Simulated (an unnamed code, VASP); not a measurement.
## SiC: VASP beside the unnamed code

```
Si C
1.0
     3.07756    0.00000    0.00000
    -1.53878    2.66524    0.00000
     0.00000    0.00000   10.47984
Si C
4 4
Direct
  0.66667 0.33333 0.93784
  0.33333 0.66667 0.43784
  0.00000 0.00000 0.68789
  0.00000 0.00000 0.18789
  0.66667 0.33333 0.74980
  0.33333 0.66667 0.24980
  0.00000 0.00000 0.50046
  0.00000 0.00000 0.00046
```

Change from the starting cell: strain +0.000 along x and y, +0.040 along z, atoms carried along.

Alike in both runs: task single point; functional r2SCAN; k mesh 12 × 12 × 4; occupations gaussian, width 0.05 eV; no spin polarisation.

```csv
,VASP,unnamed code
version,VASP 6.6.1,unnamed code
potentials or method,"VASP PAW PBE potentials, release 64 (Si, C)","scalar-relativistic, plane waves, PAW"
plane-wave cutoff (eV),520,500
valence electrons in the cell,32,32
```

The unnamed code gave:

```
gap on the k mesh at the Fermi level (eV)                     : 2.39
least direct gap on the mesh (eV)                             : 3.67
pressure (GPa)                                                : -7.8
traceless stress, the component that is largest in VASP (GPa) : -13.13
rms of the force components (eV/Å)                            : 0.107
```

Task: Estimate VASP's values.

Result: gap on the k mesh at the Fermi level (eV): 2.39; least direct gap on the mesh (eV): 3.68; pressure (GPa): -7.9; traceless stress, the component that is largest in VASP (GPa): -13.19; rms of the force components (eV/Å): 0.106.

VASP's potentials were made for PBE, not for r2SCAN. Atom by atom the forces differ by 0.001 eV/Å (rms over components).

Time and hardware:

|  | VASP | unnamed code |
| --- | --- | --- |
| wall time | not given | 12 s |
| run on | 1 core | 2 threads |
| processor | AMD EPYC 7R43 (Zen 3) | Intel Xeon Platinum 8375C (Ice Lake) |
| launch command | `mpirun -np 1 vasp_std > vasp.out` | `dft run input.yaml --threads 2 --pin off --max-ram 5120MiB --backend cpu --events-out ev --progress --plain --runs-dir out` |

Each run was timed once on a host shared with other jobs, which can slow it. A time includes anything else that the run computed. The unnamed code was a development build.
